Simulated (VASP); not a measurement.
# GaN (P6_3mc) in VASP: single point with LDA

Aim: the single point of GaN with LDA.

All numbers are computed with VASP 6.6.1; they aren't measurements. Logs are shortened: lines on timing, memory, paths and dates and some standing lists are left out, and cuts for length are marked.

**1. The cell of the first run**

Symmetry: P6_3mc, No. 186, hexagonal system. Conventional cell: a = 3.152 Å, b = 3.152 Å, c = 5.138 Å, α = 90.00°, β = 90.00°, γ = 120.00°. Ga (site symmetry 3m) has 4 N at 1.93 Å within 2.6 Å. N (site symmetry 3m) has 4 Ga at 1.93 Å within 2.6 Å.

**2. Single point, LDA**

Input file INCAR:

```
PREC     = Accurate       # precision mode
ENCUT    = 1330           # plane-wave cutoff, eV
EDIFF    = 1E-6           # SCF threshold, eV
ISMEAR   = 0              # smearing method
SIGMA    = 0.01           # smearing width, eV
LREAL    = False          # projectors in reciprocal space
LASPH    = True           # aspherical terms in the spheres
NELM     = 120            # most SCF steps
ALGO     = Normal         # electronic algorithm
ISIF     = 2              # what is computed and relaxed
LWAVE    = False          # write WAVECAR
LCHARG   = False          # write CHGCAR
NBANDS   = 26             # bands
GGA_COMPAT= False
```

Input file KPOINTS:

```
regular mesh
0
Gamma
  9 9 6
```

Input file POSCAR:

```
GaN
1.0
    3.1517957959      0.0000000000      0.0000000000
   -1.5758978979      2.7295352268      0.0000000000
    0.0000000000      0.0000000000      5.1384388049
Ga N
2 2
Direct
    0.3333333333      0.6666666667      0.0002936468
    0.6666666667      0.3333333333      0.5002936468
    0.3333333333      0.6666666667      0.3767063532
    0.6666666667      0.3333333333      0.8767063532
```

Potentials or basis: VASP PAW LDA potentials, release 64 (Ga_d, N_h).

Run with:

```bash
$ cat potpaw_LDA.64/Ga_d/POTCAR potpaw_LDA.64/N_h/POTCAR > POTCAR
$ mpirun -np 1 vasp_std > vasp.out
```

OUTCAR:

```text
PREC = Accurate
   ENCUT = 1330
   EDIFF = 1E-6
   ISMEAR = 0
   LREAL = False
   LASPH = True
   NELM = 120
   ISIF = 2

 ion  position               nearest neighbor table
   1  0.333  0.667  0.000-   4 1.93   4 1.93   4 1.93   3 1.93
   2  0.667  0.333  0.500-   3 1.93   3 1.93   3 1.93   4 1.93
   3  0.333  0.667  0.377-   2 1.93   2 1.93   2 1.93   1 1.93
   4  0.667  0.333  0.877-   1 1.93   1 1.93   1 1.93   2 1.93

  LATTYP: Found a hexagonal cell.
 ALAT       =     3.1517957959
 C/A-ratio  =     1.6303209781

  Lattice vectors:

 A1 = (   3.1517957959,   0.0000000000,   0.0000000000)
 A2 = (  -1.5758978979,   2.7295352268,   0.0000000000)
 A3 = (   0.0000000000,   0.0000000000,   5.1384388049)

Analysis of symmetry for initial positions (statically):
=====================================================================
 Subroutine PRICEL returns:
 Original cell was already a primitive cell.

 Routine SETGRP: Setting up the symmetry group for a
 hexagonal supercell.

 Subroutine GETGRP returns: Found 12 space group operations
 (whereof  6 operations were pure point group operations)
 out of a pool of 24 trial point group operations.

The static configuration has the point symmetry C_3v.
 The point group associated with its full space group is C_6v.

Analysis of symmetry for dynamics (positions and initial velocities):
=====================================================================
 Subroutine PRICEL returns:
 Original cell was already a primitive cell.

 Routine SETGRP: Setting up the symmetry group for a
 hexagonal supercell.

 Subroutine GETGRP returns: Found 12 space group operations
 (whereof  6 operations were pure point group operations)
 out of a pool of 24 trial point group operations.

The dynamic configuration has the point symmetry C_3v.
 The point group associated with its full space group is C_6v.

 Subroutine INISYM returns: Found 12 space group operations
 (whereof  6 operations are pure point group operations),
 and found     1 'primitive' translations

----------------------------------------------------------------------------------------

                                     Primitive cell

  volume of cell :      44.2057

  direct lattice vectors                    reciprocal lattice vectors
     3.151795796  0.000000000  0.000000000     0.317279438  0.183181369  0.000000000
    -1.575897898  2.729535227  0.000000000     0.000000000  0.366362738  0.000000000
     0.000000000  0.000000000  5.138438805     0.000000000  0.000000000  0.194611639
[... 89 lines left out ...]
   LREAL  =      F    real-space projection
   EDIFFG = 0.1E-04   stopping-criterion for IOM
   NSW    =      0    number of steps for IOM
   IBRION =     -1    ionic relax: 0-MD 1-quasi-New 2-CG
   NFREE  =      0    steps in history (QN), initial steepest desc. (CG)
   ISIF   =      2    stress and relaxation
   ISYM   =      2    0-nonsym 1-usesym 2-fastsym
   POTIM  = 0.5000    time-step for ionic-motion
   TEBEG  =    0.0;   TEEND  =   0.0 temperature during run
   PSTRESS=    0.0 pullay stress
   NELECT =      36.0000    total number of electrons
   NUPDOWN=      -1.0000    fix difference up-down
   EMIN   =  10.00;   EMAX   =-10.00  energy-range for DOS
   EFERMI =   0.00;   METHOD = LEGACY
   ISMEAR =     0;   SIGMA  =   0.01  broadening in eV -4-tet -1-fermi 0-gaus
   EFERMI_NEDOS =   21; number of points for ismear=-14 and -15
   IALGO  =     38    algorithm
   IMIX   =      4    mixing-type and parameters
     AMIX     =   0.40;   BMIX     =  1.00
     AMIX_MAG =   1.60;   BMIX_MAG =  1.00
  volume/ion in A,a.u.               =      11.05        74.58
  Fermi-wavevector in a.u.,A,eV,Ry     =   1.528796  2.889006 31.799791  2.337219
  Thomas-Fermi vector in A             =   2.636506
   LORBIT       =      0    0 simple, 1 ext, 2 COOP (PROOUT), +10 PAW based schemes
   GGA     = CA    functional components
   LHFCALC =     F    Hartree Fock is set to
   AEXX    =    0.0000 exact exchange contribution
   IVDW    =     0    specifies the selected vdW correction
   LEPSILON=     F    determine dielectric tensor
   LRPA    =     F    only Hartree local field effects (RPA)
 non-spin polarized calculation
 Gauss-broadening in eV      SIGMA  =   0.01
  energy-cutoff  :     1330.00
  volume of cell :       44.21
 maximum number of plane-waves:      4914
 NGX is ok and might be reduce to    40

 number of electron      36.0000000 magnetization

 Free energy of the ion-electron system (eV)
  ---------------------------------------------------
  ext. energy  EPLUGINS =         0.00000000
  ---------------------------------------------------
  free energy    TOTEN  =       -27.91650972 eV

  energy without entropy =      -27.91650972  energy(sigma->0) =      -27.91650972

 E-fermi :   5.8708     XC(G=0): -12.3138

 val. band max:        5.7592536793   @ k =   0.0000   0.0000   0.0000
 cond. band min:       7.9065231524   @ k =   0.0000   0.0000   0.0000
 fundamental gap:      2.1472694731
 Fermi energy:         5.8707784068

 k-point     1 :       0.0000    0.0000    0.0000
  band No.  band energies     occupation
      1     -10.3820      2.00000
      2      -9.4012      2.00000
      3      -7.8282      2.00000
      4      -7.8108      2.00000
      5      -7.8108      2.00000
      6      -7.7437      2.00000
[... 685 lines left out ...]
     25      18.7874      0.00000
     26      19.0796      0.00000

 [... further k-points ...]

------------------------ aborting loop because EDIFF is reached ----------------------------------------

  FORCE on cell =-STRESS in cart. coord.  units (eV):
  Direction    XX          YY          ZZ          XY          YZ          ZX
  --------------------------------------------------------------------------------------
  -------------------------------------------------------------------------------------
  Total        0.3232081      0.3232081      0.3179029      0.0000000      0.0000000      0.0000000
  in kB       11.7142593     11.7142593     11.5219793      0.0000000      0.0000000      0.0000000
  external PRESSURE =      11.6501660 kB  Pullay stress =       0.0000000 kB

 VOLUME and BASIS-vectors are now :
 -----------------------------------------------------------------------------
  energy-cutoff  :     1330.00
  volume of cell :       44.21
      direct lattice vectors                 reciprocal lattice vectors
     3.151795796  0.000000000  0.000000000     0.317279438  0.183181369  0.000000000
    -1.575897898  2.729535227  0.000000000     0.000000000  0.366362738  0.000000000
     0.000000000  0.000000000  5.138438805     0.000000000  0.000000000  0.194611639

 POSITION                                       TOTAL-FORCE (eV/Angst)
 -----------------------------------------------------------------------------------
     -0.00000      1.81969      0.00151        -0.000000     -0.000000      0.001605
      1.57590      0.90985      2.57073        -0.000000     -0.000000      0.001605
     -0.00000      1.81969      1.93568        -0.000000      0.000000     -0.001605
      1.57590      0.90985      4.50490         0.000000     -0.000000     -0.001605
 -----------------------------------------------------------------------------------
    total drift:                               -0.000000      0.000000      0.000086

  FREE ENERGIE OF THE ION-ELECTRON SYSTEM (eV)
  ---------------------------------------------------
  free  energy   TOTEN  =       -27.9165097204 eV

  energy  without entropy=      -27.9165097204  energy(sigma->0) =      -27.91650972
```

OSZICAR:

```text
N       E                     dE             d eps       ncg     rms          rms(c)
DAV:   1     0.404042438076E+03    0.40404E+03   -0.30139E+04  2722   0.455E+03
DAV:   2     0.387747103988E+02   -0.36527E+03   -0.34470E+03  2584   0.775E+02
DAV:   3    -0.272965970733E+02   -0.66071E+02   -0.64132E+02  3008   0.208E+02
DAV:   4    -0.318948912661E+02   -0.45983E+01   -0.45306E+01  3132   0.514E+01
DAV:   5    -0.320313398660E+02   -0.13645E+00   -0.13598E+00  3072   0.809E+00    0.108E+01
DAV:   6    -0.279418819861E+02    0.40895E+01   -0.98244E+00  4268   0.504E+01    0.269E+00
DAV:   7    -0.279737887559E+02   -0.31907E-01   -0.13315E+00  2674   0.828E+00    0.195E+00
DAV:   8    -0.279334172272E+02    0.40372E-01   -0.21236E-01  4166   0.496E+00    0.901E-01
DAV:   9    -0.279160218106E+02    0.17395E-01   -0.67150E-02  4126   0.422E+00    0.921E-02
DAV:  10    -0.279165414594E+02   -0.51965E-03   -0.61742E-03  3060   0.790E-01    0.553E-02
DAV:  11    -0.279165096478E+02    0.31812E-04   -0.33924E-04  3452   0.281E-01    0.155E-02
DAV:  12    -0.279165094788E+02    0.16898E-06   -0.40084E-05  3008   0.629E-02    0.593E-03
DAV:  13    -0.279165097204E+02   -0.24157E-06   -0.60110E-06  3120   0.183E-02
   1 F= -.27916510E+02 E0= -.27916510E+02  d E =-.223462E-58
```

stdout:

```text
POSCAR found type information on POSCAR GaN
 POSCAR found :  2 types and       4 ions
 scaLAPACK will be used
 LDA part: xc-table for (Slater(with rela. corr.)+CA(PZ))
 , standard interpolation
 POSCAR, INCAR and KPOINTS ok, starting setup
 FFT: planning ... GRIDC
 FFT: planning ... GRID_SOFT
 FFT: planning ... GRID
 WAVECAR not read
 entering main loop
```

Wall time 4 min (1 thread of AMD EPYC 7R13 (Zen 3), shared host); peak memory 0.34 GiB.

Results:

```yaml
Free_energy: -27.9165 eV
Pressure: 1.2 GPa
Band_gap_on_the_k_mesh: 2.15 eV
```

Levels at points of the mesh, in eV from the valence-band top:
```tsv
k point	band 16	band 17	band 18	band 19	band 20	band 21
(0.00, 0.00, 0.00)	-0.05	0.00	0.00	2.15	4.39	9.22
(0.00, 0.00, 0.50)	-0.56	-0.56	-0.56	4.41	4.41	8.47
```
